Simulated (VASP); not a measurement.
# Cu6Ru (Pm-3m) in VASP: single point with PBE

Aim: the single point of Cu6Ru with PBE.

All numbers are computed with VASP 6.6.1; they aren't measurements. Logs are shortened: lines on timing, memory, paths and dates and some standing lists are left out, and cuts for length are marked.

### Step 1. The cell of the first run

The structure is cubic, space group Pm-3m (No. 221). Conventional cell: a = 4.787 Å, b = 4.787 Å, c = 4.787 Å, α = 90.00°, β = 90.00°, γ = 90.00°. Cu (site symmetry 4/mmm) has 4 Cu at 2.39 Å and 2 Ru at 2.39 Å within 3.2 Å. Within 3.2 Å of Cu (site symmetry 4/mmm) lie 4 Cu at 2.39 Å. Ru (site symmetry m-3m) has 6 Cu at 2.39 Å within 3.2 Å.

The cell was generated, and may not be a known phase.

### Step 2. Single point, PBE

Contents of INCAR:

```
SYSTEM = Cu6Ru
PREC     = Accurate       ! precision mode
ENCUT    = 600            ! plane-wave cutoff, eV
EDIFF    = 1E-6           ! SCF threshold, eV
ISMEAR   = 0              ! smearing method
SIGMA    = 0.2            ! smearing width, eV
LREAL    = .FALSE.        ! projectors in reciprocal space
LASPH    = .TRUE.         ! aspherical terms in the spheres
NELM     = 120            ! most SCF steps
ALGO     = Normal         ! electronic algorithm
ISIF     = 2              ! what is computed and relaxed
LWAVE    = .FALSE.        ! write WAVECAR
LCHARG   = .TRUE.         ! write CHGCAR
GGA      = PE             ! functional
LELF     = .TRUE.         ! ELF
LVHAR    = .TRUE.       
NBANDS   = 49             ! bands
GGA_COMPAT= .FALSE.
```

Contents of KPOINTS:

```
regular mesh
0
G
  4 4 4
  0 0 0
```

Contents of POSCAR:

```
Cu6Ru
1.0
    4.7871952192      0.0000000000      0.0000000000
    0.0000000000      4.7871952192      0.0000000000
    0.0000000000      0.0000000000      4.7871952192
Cu Ru
6 1
Direct
    0.0000000000      0.5000000000      0.5000000000
    0.5000000000      0.0000000000      0.5000000000
    0.5000000000      0.5000000000      0.0000000000
    0.5000000000      0.0000000000      0.0000000000
    0.0000000000      0.5000000000      0.0000000000
    0.0000000000      0.0000000000      0.5000000000
    0.5000000000      0.5000000000      0.5000000000
```

Potentials or basis: VASP PAW PBE potentials, release 64 (Cu, Ru_pv).

Started as:

```sh
$ cat potpaw_PBE.64/Cu/POTCAR potpaw_PBE.64/Ru_pv/POTCAR > POTCAR
$ mpirun -np 1 vasp_std > vasp.out
```

OUTCAR:

```text
SYSTEM = Cu6Ru
   PREC = Accurate
   ENCUT = 600
   EDIFF = 1E-6
   ISMEAR = 0
   LREAL = .FALSE.
   LASPH = .TRUE.
   NELM = 120
   ISIF = 2
   GGA = PE

 ion  position               nearest neighbor table
   1  0.000  0.500  0.500-   5 2.39   6 2.39   7 2.39   5 2.39   6 2.39   7 2.39
   2  0.500  0.000  0.500-   4 2.39   6 2.39   7 2.39   4 2.39   7 2.39   6 2.39
   3  0.500  0.500  0.000-   4 2.39   5 2.39   7 2.39   7 2.39   4 2.39   5 2.39
   4  0.500  0.000  0.000-   2 2.39   3 2.39   2 2.39   3 2.39
   5  0.000  0.500  0.000-   1 2.39   3 2.39   1 2.39   3 2.39
   6  0.000  0.000  0.500-   1 2.39   2 2.39   1 2.39   2 2.39
   7  0.500  0.500  0.500-   1 2.39   2 2.39   3 2.39   3 2.39   2 2.39   1 2.39

  LATTYP: Found a simple cubic cell.
 ALAT       =     4.7871952192

  Lattice vectors:

 A1 = (   4.7871952192,   0.0000000000,   0.0000000000)
 A2 = (   0.0000000000,   4.7871952192,   0.0000000000)
 A3 = (   0.0000000000,   0.0000000000,   4.7871952192)

Analysis of symmetry for initial positions (statically):
=====================================================================
 Subroutine PRICEL returns:
 Original cell was already a primitive cell.

 Routine SETGRP: Setting up the symmetry group for a
 simple cubic supercell.

 Subroutine GETGRP returns: Found 48 space group operations
 (whereof 48 operations were pure point group operations)
 out of a pool of 48 trial point group operations.

The static configuration has the point symmetry O_h .

Analysis of symmetry for dynamics (positions and initial velocities):
=====================================================================
 Subroutine PRICEL returns:
 Original cell was already a primitive cell.

 Routine SETGRP: Setting up the symmetry group for a
 simple cubic supercell.

 Subroutine GETGRP returns: Found 48 space group operations
 (whereof 48 operations were pure point group operations)
 out of a pool of 48 trial point group operations.

The dynamic configuration has the point symmetry O_h .

 Subroutine INISYM returns: Found 48 space group operations
 (whereof 48 operations are pure point group operations),
 and found     1 'primitive' translations

----------------------------------------------------------------------------------------

                                     Primitive cell

  volume of cell :     109.7093

  direct lattice vectors                    reciprocal lattice vectors
     4.787195219  0.000000000  0.000000000     0.208890583  0.000000000  0.000000000
     0.000000000  4.787195219  0.000000000     0.000000000  0.208890583  0.000000000
     0.000000000  0.000000000  4.787195219     0.000000000  0.000000000  0.208890583

  length of vectors
     4.787195219  4.787195219  4.787195219     0.208890583  0.208890583  0.208890583

  position of ions in fractional coordinates (direct lattice)
     0.000000000  0.500000000  0.500000000
     0.500000000  0.000000000  0.500000000
     0.500000000  0.500000000  0.000000000
     0.500000000  0.000000000  0.000000000
     0.000000000  0.500000000  0.000000000
     0.000000000  0.000000000  0.500000000
     0.500000000  0.500000000  0.500000000

  ion indices of the primitive-cell ions
   primitive index   ion index
                 1           1
                 2           2
                 3           3
                 4           4
                 5           5
                 6           6
                 7           7

----------------------------------------------------------------------------------------

 KPOINTS: regular mesh

Automatic generation of k-mesh.
 Grid dimensions read from file:
 generate k-points for:    4    4    4

 Generating k-lattice:

  Cartesian coordinates                     Fractional coordinates (reciprocal lattice)
     0.052222646  0.000000000  0.000000000     0.250000000  0.000000000  0.000000000
     0.000000000  0.052222646  0.000000000     0.000000000  0.250000000  0.000000000
     0.000000000  0.000000000  0.052222646     0.000000000  0.000000000  0.250000000

  Length of vectors
     0.052222646  0.052222646  0.052222646

  Shift w.r.t. Gamma in fractional coordinates (k-lattice)
     0.000000000  0.000000000  0.000000000

 Subroutine IBZKPT returns following result:
 ===========================================

 Found     10 irreducible k-points:

 Following reciprocal coordinates:
            Coordinates               Weight
  0.000000  0.000000  0.000000      1.000000
  0.250000  0.000000  0.000000      6.000000
  0.500000  0.000000  0.000000      3.000000
  0.250000  0.250000  0.000000     12.000000
  0.500000  0.250000  0.000000     12.000000
  0.500000  0.500000  0.000000      3.000000
  0.250000  0.250000  0.250000      8.000000
  0.500000  0.250000  0.250000     12.000000
  0.500000  0.500000  0.250000      6.000000
  0.500000  0.500000  0.500000      1.000000
   k-points           NKPTS =     10   k-points in BZ     NKDIM =     10   number of bands    NBANDS=     49
   number of dos      NEDOS =    301   number of ions     NIONS =      7
   total plane-waves  NPLWV =  64000
   dimension x,y,z NGX =    40 NGY =   40 NGZ =   40
   dimension x,y,z NGXF=    80 NGYF=   80 NGZF=   80
   ions per type =               6   1
   NGX,Y,Z   is equivalent  to a cutoff of  13.89, 13.89, 13.89 a.u.
   NGXF,Y,Z  is equivalent  to a cutoff of  27.78, 27.78, 27.78 a.u.
 SYSTEM =  Cu6Ru
   PREC   = accura    normal or accurate (medium, high low for compatibility)
   ISTART =      0    job   : 0-new  1-cont  2-samecut
   ICHARG =      2    charge: 1-file 2-atom 10-const
   ISPIN  =      1    spin polarized calculation?
   LNONCOLLINEAR =      F non collinear calculations
   LSORBIT =      F    spin-orbit coupling
   LASPH  =      T    aspherical Exc in radial PAW
   ENCUT  =  600.0 eV  44.10 Ry    6.64 a.u.   9.56  9.56  9.56*2*pi/ulx,y,z
   NELM   =    120;   NELMIN=  2; NELMDL= -5     # of ELM steps
   EDIFF  = 0.1E-05   stopping-criterion for ELM
   LREAL  =      F    real-space projection
   EDIFFG = 0.1E-04   stopping-criterion for IOM
   NSW    =      0    number of steps for IOM
   IBRION =     -1    ionic relax: 0-MD 1-quasi-New 2-CG
   NFREE  =      0    steps in history (QN), initial steepest desc. (CG)
   ISIF   =      2    stress and relaxation
   ISYM   =      2    0-nonsym 1-usesym 2-fastsym
   POTIM  = 0.5000    time-step for ionic-motion
   TEBEG  =    0.0;   TEEND  =   0.0 temperature during run
   PSTRESS=    0.0 pullay stress
   NELECT =      80.0000    total number of electrons
   NUPDOWN=      -1.0000    fix difference up-down
   EMIN   =  10.00;   EMAX   =-10.00  energy-range for DOS
   EFERMI =   0.00;   METHOD = LEGACY
   ISMEAR =     0;   SIGMA  =   0.20  broadening in eV -4-tet -1-fermi 0-gaus
   EFERMI_NEDOS =   21; number of points for ismear=-14 and -15
   IALGO  =     38    algorithm
   IMIX   =      4    mixing-type and parameters
     AMIX     =   0.40;   BMIX     =  1.00
     AMIX_MAG =   1.60;   BMIX_MAG =  1.00
  volume/ion in A,a.u.               =      15.67       105.76
  Fermi-wavevector in a.u.,A,eV,Ry     =   1.473523  2.784555 29.541936  2.171271
  Thomas-Fermi vector in A             =   2.588406
   LORBIT       =      0    0 simple, 1 ext, 2 COOP (PROOUT), +10 PAW based schemes
   GGA     = PE    functional components
   LHFCALC =     F    Hartree Fock is set to
   AEXX    =    0.0000 exact exchange contribution
   IVDW    =     0    specifies the selected vdW correction
   LEPSILON=     F    determine dielectric tensor
   LRPA    =     F    only Hartree local field effects (RPA)
 non-spin polarized calculation
 Gauss-broadening in eV      SIGMA  =   0.20
  energy-cutoff  :      600.00
  volume of cell :      109.71
 maximum number of plane-waves:      3743
 NGX is ok and might be reduce to    40

 number of electron      79.9999956 magnetization

 Free energy of the ion-electron system (eV)
  ---------------------------------------------------
  ext. energy  EPLUGINS =         0.00000000
  ---------------------------------------------------
  free energy    TOTEN  =       -26.00269527 eV

  energy without entropy =      -25.89081076  energy(sigma->0) =      -25.94675302

 E-fermi :   5.2829     XC(G=0): -11.2599

 val. band max:        5.2545413135   @ k =   0.5000   0.5000   0.5000
 cond. band min:       5.2950455917   @ k =   0.2500   0.0000   0.0000
 fundamental gap:      0.0405042782
 Fermi energy:         5.2829073650

 k-point     1 :       0.0000    0.0000    0.0000
  band No.  band energies     occupation
      1     -36.9480      2.00000
      2     -36.9480      2.00000
      3     -36.9480      2.00000
      4      -2.0926      2.00000
      5       0.7205      2.00000
      6       0.7205      2.00000
[... 41 lines left out ...]
     48       9.6162      0.00000
     49      11.8601      0.00000

 k-point     2 :       0.2500    0.0000    0.0000
  band No.  band energies     occupation
      1     -36.9508      2.00000
      2     -36.9480      2.00000
      3     -36.9480      2.00000
      4      -1.6724      2.00000
      5       0.6261      2.00000
      6       0.8763      2.00000
[... 41 lines left out ...]
     48      10.6009      0.00000
     49      11.0068      0.00000

 k-point     3 :       0.5000    0.0000    0.0000
  band No.  band energies     occupation
      1     -36.9536      2.00000
      2     -36.9481      2.00000
      3     -36.9481      2.00000
      4      -0.8220      2.00000
      5      -0.1697      2.00000
      6       1.0069      2.00000
[... 41 lines left out ...]
     48       9.8931      0.00000
     49      12.7126      0.00000

 k-point     4 :       0.2500    0.2500    0.0000
  band No.  band energies     occupation
      1     -36.9509      2.00000
      2     -36.9508      2.00000
      3     -36.9481      2.00000
      4      -1.2533      2.00000
      5       0.8129      2.00000
      6       0.9430      2.00000
[... 41 lines left out ...]
     48      10.9496      0.00000
     49      11.0058      0.00000

 k-point     5 :       0.5000    0.2500    0.0000
  band No.  band energies     occupation
      1     -36.9537      2.00000
      2     -36.9509      2.00000
      3     -36.9481      2.00000
      4      -0.3911      2.00000
      5       0.1392      2.00000
      6       1.1377      2.00000
[... 41 lines left out ...]
     48      11.5970      0.00000
     49      11.6377      0.00000

 k-point     6 :       0.5000    0.5000    0.0000
  band No.  band energies     occupation
      1     -36.9537      2.00000
      2     -36.9537      2.00000
      3     -36.9481      2.00000
      4       0.5489      2.00000
      5       0.6171      2.00000
      6       0.6171      2.00000
[... 41 lines left out ...]
     48      10.1934      0.00000
     49      10.9312      0.00000

 k-point     7 :       0.2500    0.2500    0.2500
  band No.  band energies     occupation
      1     -36.9509      2.00000
      2     -36.9509      2.00000
      3     -36.9509      2.00000
      4      -0.8364      2.00000
      5       1.0948      2.00000
      6       1.0948      2.00000
[... 41 lines left out ...]
     48      11.1242      0.00000
     49      11.7326      0.00000

 k-point     8 :       0.5000    0.2500    0.2500
  band No.  band energies     occupation
      1     -36.9537      2.00000
      2     -36.9510      2.00000
      3     -36.9510      2.00000
      4       0.0372      2.00000
      5       0.4470      2.00000
      6       1.4367      2.00000
[... 41 lines left out ...]
     48      12.0746      0.00000
     49      12.6918      0.00000

 k-point     9 :       0.5000    0.5000    0.2500
  band No.  band energies     occupation
      1     -36.9538      2.00000
      2     -36.9538      2.00000
      3     -36.9510      2.00000
      4       0.9334      2.00000
      5       0.9334      2.00000
      6       1.0295      2.00000
[... 41 lines left out ...]
     48      12.9214      0.00000
     49      13.9680      0.00000

 k-point    10 :       0.5000    0.5000    0.5000
  band No.  band energies     occupation
      1     -36.9538      2.00000
      2     -36.9538      2.00000
      3     -36.9538      2.00000
      4       1.4766      2.00000
      5       1.4766      2.00000
      6       1.4766      2.00000
[... 41 lines left out ...]
     48      16.3247      0.00000
     49      16.3250      0.00000

------------------------ aborting loop because EDIFF is reached ----------------------------------------

  FORCE on cell =-STRESS in cart. coord.  units (eV):
  Direction    XX          YY          ZZ          XY          YZ          ZX
  --------------------------------------------------------------------------------------
  -------------------------------------------------------------------------------------
  Total        0.6074447      0.6074447      0.6074447      0.0000000     -0.0000000     -0.0000000
  in kB        8.8710271      8.8710271      8.8710271      0.0000000     -0.0000000     -0.0000000
  external PRESSURE =       8.8710271 kB  Pullay stress =       0.0000000 kB

 VOLUME and BASIS-vectors are now :
 -----------------------------------------------------------------------------
  energy-cutoff  :      600.00
  volume of cell :      109.71
      direct lattice vectors                 reciprocal lattice vectors
     4.787195219  0.000000000  0.000000000     0.208890583  0.000000000  0.000000000
     0.000000000  4.787195219  0.000000000     0.000000000  0.208890583  0.000000000
     0.000000000  0.000000000  4.787195219     0.000000000  0.000000000  0.208890583

 POSITION                                       TOTAL-FORCE (eV/Angst)
 -----------------------------------------------------------------------------------
      0.00000      2.39360      2.39360         0.000000      0.000000      0.000000
      2.39360      0.00000      2.39360         0.000000      0.000000      0.000000
      2.39360      2.39360      0.00000         0.000000      0.000000      0.000000
      2.39360      0.00000      0.00000         0.000000      0.000000      0.000000
      0.00000      2.39360      0.00000         0.000000      0.000000      0.000000
      0.00000      0.00000      2.39360         0.000000      0.000000      0.000000
      2.39360      2.39360      2.39360         0.000000      0.000000      0.000000
 -----------------------------------------------------------------------------------
    total drift:                               -0.000000      0.000000     -0.000000

  FREE ENERGIE OF THE ION-ELECTRON SYSTEM (eV)
  ---------------------------------------------------
  free  energy   TOTEN  =       -26.0026952745 eV

  energy  without entropy=      -25.8908107642  energy(sigma->0) =      -25.94675302
```

Wall time 3 min (1 thread of Intel Xeon 8481C, shared host); peak memory 0.26 GiB.

What came out:

```yaml
Free_energy: -26.0027 eV
Pressure: 0.9 GPa
Band_gap_on_the_k_mesh: zero (bands 40 and 41 overlap by 1.43 eV)
```

The gap in the log of VASP goes by the Fermi energy; the results here count the filled bands.